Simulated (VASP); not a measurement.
Write the native input for VASP 6.6.1 that does the following.

- Task: single point
- Functional: PBE
- Potentials or basis: VASP PAW PBE potentials, release 64 (Sc_sv, B)
- Cutoff: 500 eV
- k mesh: 7 × 7 × 6
- Occupations: fermi-dirac, width 0.05 eV
- Spin: no spin polarisation
- Dipole correction: no
- Further INCAR settings: ALGO = Normal; EDIFF = 1e-06; NBANDS = 14

The structure of ScB lies in POSCAR:

```
ScB
1.0
    2.7062974700      0.0000000000      0.0000000000
    0.0000000000      2.7062974700      0.0000000000
    0.0000000000      0.0000000000      3.5391557800
Sc B
1 1
Direct
    0.5040280000      0.5067420000      0.5077400000
   -0.0143200000     -0.0083190000     -0.0125700000
```

These files were run (other wordings do the same):

INCAR

```
ALGO     = Normal         # electronic algorithm
EDIFF    = 1E-6           # SCF threshold, eV
ENCUT    = 500            # plane-wave cutoff, eV
GGA      = PE             # functional
GGA_COMPAT= False        
ISIF     = 2              # what is computed and relaxed
ISMEAR   = -1             # smearing method
LASPH    = True           # aspherical terms in the spheres
LCHARG   = False          # write CHGCAR
LREAL    = False          # projectors in reciprocal space
LWAVE    = False          # write WAVECAR
NBANDS   = 14             # bands
NELM     = 120            # most SCF steps
PREC     = Accurate       # precision mode
SIGMA    = 0.05           # smearing width, eV
```

KPOINTS

```
k-points
0
Gamma
  7 7 6
```

Potentials or basis: VASP PAW PBE potentials, release 64 (Sc_sv, B).

Run with:

```bash
$ cat potpaw_PBE.64/Sc_sv/POTCAR potpaw_PBE.64/B/POTCAR > POTCAR
$ mpirun -np 1 vasp_std > vasp.out
```

Results of the run:

* Pressure: -0.2 GPa
* Largest force: 0.416 eV/Å
* Band gap on the k mesh: zero (bands 7 and 8 overlap by 1.03 eV)

Caveat: the stress differs along the axes, from -14 to 7 GPa.

Run time: 49 s on 1 thread of Intel(R) Xeon(R) Processor (Emerald Rapids), on a shared host, peak memory 0.17 GiB.
